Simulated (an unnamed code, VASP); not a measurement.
**TiS2 in VASP and in the unnamed code**

The input INCAR:

```
PREC = Accurate
ENCUT = 400
EDIFF = 1E-6
ISMEAR = 0
SIGMA = 0.04
LREAL = False
LASPH = True
NELM = 120
ALGO = Normal
ISIF = 2
LWAVE = False
LCHARG = False
LDIPOL = True
IDIPOL = 3
DIPOL = 0.5 0.5 0.360
GGA = PE
IVDW = 12
NBANDS = 19
GGA_COMPAT = False
NELMDL = -8
```

Contents of KPOINTS:

```
regular mesh
0
Gamma
  12 12 1
```

File POSCAR:

```
TiS2
1.0
    3.2912913428      0.0000000000      0.0000000000
   -1.6456456714      2.8503419141      0.0000000000
    0.0000000000      0.0000000000     25.6600000000
S Ti
2 1
Direct
    0.3333333333      0.6666666667      0.3029690598
    0.6666666667      0.3333333333      0.4168206793
    0.0000000000      0.0000000000      0.3598974671
```

Input for the unnamed code:

```yaml
crystal:
  lattice:
    - [3.2912913428, 0.0, 0.0]
    - [-1.6456456714, 2.8503419141, 0.0]
    - [0.0, 0.0, 25.66]
  atoms:
    - { symbol: S, position: [0.3333333333, 0.6666666667, 0.3029690598] }
    - { symbol: Ti, position: [0.0, 0.0, 0.3598974671] }
    - { symbol: S, position: [0.6666666667, 0.3333333333, 0.4168206793] }
basis:
  ecutwfc: 420
kpoints:
  mp_grid: { grid: [12, 12, 1] }
hamiltonian:
  xc: pbe
  dispersion: d3bj
  pseudopotentials: { kind: paw, paw: { folder: soft_1 } }
scf:
  occupations: { method: gaussian, width: 0.04 }
  n_extra_bands: 7
  max_iter: 160
output:
  forces: true
  eigenvalues: true
  write_density: true
  write_potential: true
  elf: true
  volumetric_format: npy
efield:
  axis: 3
  dipole_correction: true
```

Alike in both runs: task single point; functional PBE; dispersion D3(BJ); k mesh 12 × 12 × 1; occupations gaussian, width 0.04 eV; no spin polarisation.

```csv
,VASP,unnamed code
version,VASP 6.6.1,unnamed code
potentials or method,"VASP PAW PBE potentials, release 64 (S, Ti_sv)","scalar-relativistic, plane waves, PAW"
plane-wave cutoff (eV),400,420
valence electrons in the cell,24,24
```

|  | VASP | unnamed code | unnamed code less VASP |
| --- | --- | --- | --- |
| gap on the k mesh at the Fermi level (eV) | none | none | - |
| rms of the force components (eV/Å) | 0.019 | 0.013 | -0.0067 |

A gap of «none» marks a metal or a gap that the smearing closes. The unnamed code's warnings: xc potential rough in thin density.

Time and hardware:

- unnamed code: 3.9 s of wall time on 2 threads of an Intel Xeon Platinum 8488C (Sapphire Rapids), started by `dft run input.yaml --threads 2 --pin off --max-ram 5120MiB --backend cpu --events-out ev --progress --plain --runs-dir out`.

Each run was timed once on a shared host, so it is rough. A time includes anything else that the run computed. The unnamed code was a development build.
